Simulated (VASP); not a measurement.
# CdS (I-4m2) in VASP: single point with HSE06

Aim: the single point of CdS with HSE06.

Everything below comes from runs of VASP 6.6.1. Logs are shortened: lines on timing, memory, paths and dates and some standing lists are left out, and cuts for length are marked.

## (1) The cell of the first run

It takes space group I-4m2 (No. 119, tetragonal). Conventional cell: a = 4.157 Å, b = 4.157 Å, c = 5.817 Å, α = 90.00°, β = 90.00°, γ = 90.00°. Within 3.3 Å of Cd (site symmetry -4m2) lie 4 S at 2.54 Å. S (site symmetry -4m2) has 4 Cd at 2.54 Å within 3.3 Å.

## (2) Single point, HSE06 (uniaxial x strain -1.1%)

POSCAR reads:

```
CdS
1.0
    0.0000000000      2.9392148400      2.9392148400
    2.9083530842      0.0000000000      2.9392148400
    2.9083530842      2.9392148400      0.0000000000
Cd S
1 1
Direct
    0.0000000000      0.0000000000      0.0000000000
    0.2500000000      0.2500000000      0.2500000000
```

INCAR.step1 reads:

```
PREC     = Accurate       # precision mode
ENCUT    = 520            # plane-wave cutoff, eV
EDIFF    = 1E-5           # SCF threshold, eV
ISMEAR   = 0              # smearing method
SIGMA    = 0.01           # smearing width, eV
LREAL    = False          # projectors in reciprocal space
LASPH    = True           # aspherical terms in the spheres
NELM     = 60             # most SCF steps
ALGO     = Normal         # electronic algorithm
ISIF     = 2              # what is computed and relaxed
LWAVE    = True           # write WAVECAR
LCHARG   = False          # write CHGCAR
NBANDS   = 16             # bands
GGA      = PE             # functional
KPAR     = 4
```

INCAR.step2 reads:

```
PREC     = Accurate       # precision mode
ENCUT    = 520            # plane-wave cutoff, eV
EDIFF    = 1E-7           # SCF threshold, eV
ISMEAR   = 0              # smearing method
SIGMA    = 0.01           # smearing width, eV
LREAL    = False          # projectors in reciprocal space
LASPH    = True           # aspherical terms in the spheres
NELM     = 60             # most SCF steps
ALGO     = Normal         # electronic algorithm
ISIF     = 2              # what is computed and relaxed
LWAVE    = False          # write WAVECAR
LCHARG   = False          # write CHGCAR
GGA      = PE             # functional
LHFCALC  = True           # exact exchange
HFSCREEN = 0.2079         # screening, 1/A
PRECFOCK = Normal       
NBANDS   = 16             # bands
ISTART   = 1            
KPAR     = 4
```

KPOINTS reads:

```
Automatic mesh
0
Gamma
  6 6 6
```

Potentials or basis: VASP PAW PBE potentials, release 64 (Cd, S).

Launch:

```sh
$ cat potpaw_PBE.64/Cd/POTCAR potpaw_PBE.64/S/POTCAR > POTCAR
$ cp INCAR.step1 INCAR
$ mpirun -np 4 vasp_std > vasp.out
$ cp INCAR.step2 INCAR
$ mpirun -np 4 vasp_std > vasp.out
```

OUTCAR:

```text
PREC = Accurate
   ENCUT = 520
   EDIFF = 1E-7
   ISMEAR = 0
   LREAL = False
   LASPH = True
   NELM = 60
   ISIF = 2
   GGA = PE
   LHFCALC = True
   HFSCREEN = 0.2079
   PRECFOCK = Normal
   ISTART = 1

 ion  position               nearest neighbor table
   1  0.000  0.000  0.000-   2 2.54   2 2.54   2 2.54   2 2.54
   2  0.250  0.250  0.250-   1 2.54   1 2.54   1 2.54   1 2.54

  LATTYP: Found a body centered tetragonal cell.
 ALAT       =     4.1566774895
 C/A-ratio  =     1.3993643200

  Lattice vectors:

 A1 = (  -2.9083530842,   0.0000000000,  -2.9392148400)
 A2 = (  -2.9083530842,   0.0000000000,   2.9392148400)
 A3 = (   2.9083530842,   2.9392148400,   0.0000000000)

Analysis of symmetry for initial positions (statically):
=====================================================================
 Subroutine PRICEL returns:
 Original cell was already a primitive cell.

 Routine SETGRP: Setting up the symmetry group for a
 body centered tetragonal supercell.

 Subroutine GETGRP returns: Found  8 space group operations
 (whereof  8 operations were pure point group operations)
 out of a pool of 16 trial point group operations.

The static configuration has the point symmetry D_2d.

Analysis of symmetry for dynamics (positions and initial velocities):
=====================================================================
 Subroutine PRICEL returns:
 Original cell was already a primitive cell.

 Routine SETGRP: Setting up the symmetry group for a
 body centered tetragonal supercell.

 Subroutine GETGRP returns: Found  8 space group operations
 (whereof  8 operations were pure point group operations)
 out of a pool of 16 trial point group operations.

The dynamic configuration has the point symmetry D_2d.

 Subroutine INISYM returns: Found  8 space group operations
 (whereof  8 operations are pure point group operations),
 and found     1 'primitive' translations

----------------------------------------------------------------------------------------

                                     Primitive cell

  volume of cell :      50.2504

  direct lattice vectors                    reciprocal lattice vectors
     0.000000000  2.939214840  2.939214840    -0.171918603  0.170113458  0.170113458
     2.908353084  0.000000000  2.939214840     0.171918603 -0.170113458  0.170113458
     2.908353084  2.939214840  0.000000000     0.171918603  0.170113458 -0.170113458

  length of vectors
     4.156677489  4.134912519  4.134912519     0.295691027  0.295691027  0.295691027

  position of ions in fractional coordinates (direct lattice)
     0.000000000  0.000000000  0.000000000
     0.250000000  0.250000000  0.250000000

  ion indices of the primitive-cell ions
   primitive index   ion index
                 1           1
                 2           2

----------------------------------------------------------------------------------------

 KPOINTS: Automatic mesh

Automatic generation of k-mesh.
 Grid dimensions read from file:
 generate k-points for:    6    6    6

 Generating k-lattice:

  Cartesian coordinates                     Fractional coordinates (reciprocal lattice)
    -0.028653101  0.028352243  0.028352243     0.166666667 -0.000000000 -0.000000000
     0.028653101 -0.028352243  0.028352243     0.000000000  0.166666667  0.000000000
     0.028653101  0.028352243 -0.028352243     0.000000000  0.000000000  0.166666667

  Length of vectors
     0.049281838  0.049281838  0.049281838

  Shift w.r.t. Gamma in fractional coordinates (k-lattice)
     0.000000000  0.000000000  0.000000000

 Subroutine IBZKPT returns following result:
 ===========================================

 Found     30 irreducible k-points:

 Following reciprocal coordinates:
            Coordinates               Weight
  0.000000  0.000000  0.000000      1.000000
  0.166667  0.000000  0.000000      8.000000
  0.333333 -0.000000 -0.000000      8.000000
  0.500000  0.000000  0.000000      4.000000
  0.166667  0.166667  0.000000      4.000000
  0.333333  0.166667  0.000000     16.000000
[... 16 lines left out ...]
 -0.333333  0.500000  0.166667      4.000000
  0.333333 -0.333333  0.166667      8.000000
 [... further k-points ...]
   k-points           NKPTS =     30   k-points in BZ     NKDIM =    216   number of bands    NBANDS=     16
   number of dos      NEDOS =    301   number of ions     NIONS =      2
   total plane-waves  NPLWV =  32768
   dimension x,y,z NGX =    32 NGY =   32 NGZ =   32
   dimension x,y,z NGXF=    64 NGYF=   64 NGZF=   64
   ions per type =               1   1
   NGX,Y,Z   is equivalent  to a cutoff of  12.80, 12.87, 12.87 a.u.
   NGXF,Y,Z  is equivalent  to a cutoff of  25.60, 25.73, 25.73 a.u.
 SYSTEM =  unknown system
   PREC   = accura    normal or accurate (medium, high low for compatibility)
   ISTART =      1    job   : 0-new  1-cont  2-samecut
   ICHARG =      0    charge: 1-file 2-atom 10-const
   ISPIN  =      1    spin polarized calculation?
   LNONCOLLINEAR =      F non collinear calculations
   LSORBIT =      F    spin-orbit coupling
   LASPH  =      T    aspherical Exc in radial PAW
   ENCUT  =  520.0 eV  38.22 Ry    6.18 a.u.   7.73  7.69  7.69*2*pi/ulx,y,z
   NELM   =     60;   NELMIN=  2; NELMDL=  0     # of ELM steps
   EDIFF  = 0.1E-06   stopping-criterion for ELM
   LREAL  =      F    real-space projection
   EDIFFG = 0.1E-05   stopping-criterion for IOM
   NSW    =      0    number of steps for IOM
   IBRION =     -1    ionic relax: 0-MD 1-quasi-New 2-CG
   NFREE  =      0    steps in history (QN), initial steepest desc. (CG)
   ISIF   =      2    stress and relaxation
   ISYM   =      3    0-nonsym 1-usesym 2-fastsym
   POTIM  = 0.5000    time-step for ionic-motion
   TEBEG  =    0.0;   TEEND  =   0.0 temperature during run
   PSTRESS=    0.0 pullay stress
   NELECT =      18.0000    total number of electrons
   NUPDOWN=      -1.0000    fix difference up-down
   EMIN   =  10.00;   EMAX   =-10.00  energy-range for DOS
   EFERMI =   0.00;   METHOD = LEGACY
   ISMEAR =     0;   SIGMA  =   0.01  broadening in eV -4-tet -1-fermi 0-gaus
   EFERMI_NEDOS =   21; number of points for ismear=-14 and -15
   IALGO  =     38    algorithm
   IMIX   =      1    mixing-type and parameters
     AMIX     =   0.40;   BMIX     =  1.00
     AMIX_MAG =   1.60;   BMIX_MAG =  1.00
  volume/ion in A,a.u.               =      25.13       169.55
  Fermi-wavevector in a.u.,A,eV,Ry     =   1.162659  2.197107 18.392032  1.351776
  Thomas-Fermi vector in A             =   2.299218
   LORBIT       =      0    0 simple, 1 ext, 2 COOP (PROOUT), +10 PAW based schemes
   GGA     = PE    functional components
   LHFCALC =     T    Hartree Fock is set to
   PRECFOCK=normal    Normal, Fast or Accurate (Low or Medium for compatibility)
   ENCUT4O =  -1.0   cutoff for four orbital integrals eV
   NKREDX  =     1    reduce k-point grid by
   NKREDY  =     1    reduce k-point grid by
   NKREDZ  =     1    reduce k-point grid by
   AEXX    =    0.2500 exact exchange contribution
   HFSCREEN=    0.2079 screening length (either q_TF or 0.3 A-1)
   HFSCREENC=   0.2079 screening length for correlation (either q_TF or 0.3 A-1)
   ENCUTFOCK=  -1.0 apply spherical cutoff to Coloumb kernel
   IVDW    =     0    specifies the selected vdW correction
   LEPSILON=     F    determine dielectric tensor
   LRPA    =     F    only Hartree local field effects (RPA)
 non-spin polarized calculation
 Gauss-broadening in eV      SIGMA  =   0.01
  energy-cutoff  :      520.00
  volume of cell :       50.25
 maximum number of plane-waves:      1371
  NGX = 24; NGY = 24; NGZ = 24

 number of electron      18.0000005 magnetization

 Free energy of the ion-electron system (eV)
  ---------------------------------------------------
  ext. energy  EPLUGINS =         0.00000000
  ---------------------------------------------------
  free energy    TOTEN  =        -7.61721370 eV

  energy without entropy =       -7.61721370  energy(sigma->0) =       -7.61721370

 E-fermi :   0.6607     XC(G=0):  -7.5458

 val. band max:        0.5785497047   @ k =   0.0000   0.0000   0.0000
 cond. band min:       2.6943914844   @ k =   0.0000   0.0000   0.0000
 fundamental gap:      2.1158417797
 Fermi energy:         0.6606796688

 k-point     1 :       0.0000    0.0000    0.0000
  band No.  band energies     occupation
      1     -12.9222      2.00000
      2      -8.2554      2.00000
      3      -8.2554      2.00000
      4      -8.2495      2.00000
      5      -7.7885      2.00000
      6      -7.7852      2.00000
[... 8 lines left out ...]
     15      13.2510      0.00000
     16      13.4052      0.00000

 k-point     2 :       0.1667    0.0000    0.0000
  band No.  band energies     occupation
      1     -12.8110      2.00000
      2      -8.2191      2.00000
      3      -8.2151      2.00000
      4      -8.1407      2.00000
      5      -7.7886      2.00000
      6      -7.7867      2.00000
[... 8 lines left out ...]
     15      12.4975      0.00000
     16      13.5471      0.00000

 k-point     3 :       0.3333   -0.0000   -0.0000
  band No.  band energies     occupation
      1     -12.5897      2.00000
      2      -8.1597      2.00000
      3      -8.1543      2.00000
      4      -7.7747      2.00000
      5      -7.7713      2.00000
      6      -7.7492      2.00000
[... 8 lines left out ...]
     15      12.9312      0.00000
     16      12.9405      0.00000

 k-point     4 :       0.5000    0.0000    0.0000
  band No.  band energies     occupation
      1     -12.4811      2.00000
      2      -8.1390      2.00000
      3      -8.1325      2.00000
      4      -7.7562      2.00000
      5      -7.7515      2.00000
      6      -7.3821      2.00000
[... 8 lines left out ...]
     15      14.4698      0.00000
     16      14.5375      0.00000

 k-point     5 :       0.1667    0.1667    0.0000
  band No.  band energies     occupation
      1     -12.7752      2.00000
      2      -8.1818      2.00000
      3      -8.1756      2.00000
      4      -8.1576      2.00000
      5      -7.8101      2.00000
      6      -7.7666      2.00000
[... 8 lines left out ...]
     15      13.5529      0.00000
     16      15.2812      0.00000

 k-point     6 :       0.3333    0.1667    0.0000
  band No.  band energies     occupation
      1     -12.5923      2.00000
      2      -8.1379      2.00000
      3      -8.1074      2.00000
      4      -7.9242      2.00000
      5      -7.7535      2.00000
      6      -7.7458      2.00000
[... 8 lines left out ...]
     15      13.7611      0.00000
     16      14.7539      0.00000
[... 267 lines left out ...]
 k-point    21 :      -0.1667    0.3333    0.1667
  band No.  band energies     occupation
      1     -12.4482      2.00000
      2      -8.0724      2.00000
      3      -8.0568      2.00000
      4      -7.8769      2.00000
      5      -7.7488      2.00000
      6      -7.4474      2.00000
[... 8 lines left out ...]
     15      14.9649      0.00000
     16      15.2319      0.00000

 k-point    22 :       0.3333    0.5000    0.1667
  band No.  band energies     occupation
      1     -12.4512      2.00000
      2      -8.0659      2.00000
      3      -8.0625      2.00000
      4      -7.8713      2.00000
      5      -7.7519      2.00000
      6      -7.4571      2.00000
[... 8 lines left out ...]
     15      14.9987      0.00000
     16      15.2188      0.00000

 k-point    23 :      -0.3333    0.5000    0.1667
  band No.  band energies     occupation
      1     -12.3486      2.00000
      2      -8.0150      2.00000
      3      -7.9994      2.00000
      4      -7.8611      2.00000
      5      -7.7499      2.00000
      6      -7.1679      2.00000
[... 8 lines left out ...]
     15      15.1677      0.00000
     16      15.3152      0.00000

 k-point    24 :       0.3333   -0.3333    0.1667
  band No.  band energies     occupation
      1     -12.3830      2.00000
      2      -8.0632      2.00000
      3      -8.0241      2.00000
      4      -7.8260      2.00000
      5      -7.7701      2.00000
      6      -7.2015      2.00000
[... 8 lines left out ...]
     15      14.3407      0.00000
     16      15.2467      0.00000

 [... further k-points ...]
[... 5 lines left out ...]
  --------------------------------------------------------------------------------------
  -------------------------------------------------------------------------------------
  Total        0.4145939      0.3510743      0.3510743      0.0000000      0.0000000     -0.0000000
  in kB       13.2188507     11.1935997     11.1935997      0.0000000      0.0000000     -0.0000000
  external PRESSURE =      11.8686834 kB  Pullay stress =       0.0000000 kB

 VOLUME and BASIS-vectors are now :
 -----------------------------------------------------------------------------
  energy-cutoff  :      520.00
  volume of cell :       50.25
      direct lattice vectors                 reciprocal lattice vectors
     0.000000000  2.939214840  2.939214840    -0.171918603  0.170113458  0.170113458
     2.908353084  0.000000000  2.939214840     0.171918603 -0.170113458  0.170113458
     2.908353084  2.939214840  0.000000000     0.171918603  0.170113458 -0.170113458

 POSITION                                       TOTAL-FORCE (eV/Angst)
 -----------------------------------------------------------------------------------
      0.00000      0.00000      0.00000         0.000000      0.000000      0.000000
      1.45418      1.46961      1.46961        -0.000000     -0.000000     -0.000000
 -----------------------------------------------------------------------------------
    total drift:                                0.000001      0.000002      0.000002

  FREE ENERGIE OF THE ION-ELECTRON SYSTEM (eV)
  ---------------------------------------------------
  free  energy   TOTEN  =        -7.6172137040 eV

  energy  without entropy=       -7.6172137040  energy(sigma->0) =       -7.61721370
```

Run time: 36 min. Hardware: 4 MPI ranks of Oxide Virtual Turin-like, shared host; peak memory 0.28 GiB.

What came out:

```yaml
Free_energy: -7.6172 eV
Pressure: 1.2 GPa
Band_gap_on_the_k_mesh: 2.12 eV
```

Caveat: the cell differs from its parent crystal (uniaxial x strain -1.1%); the structure was generated, so it needn't be the stable form of CdS; the PAW data sets were made with another functional, which shifts forces and pressure a little.
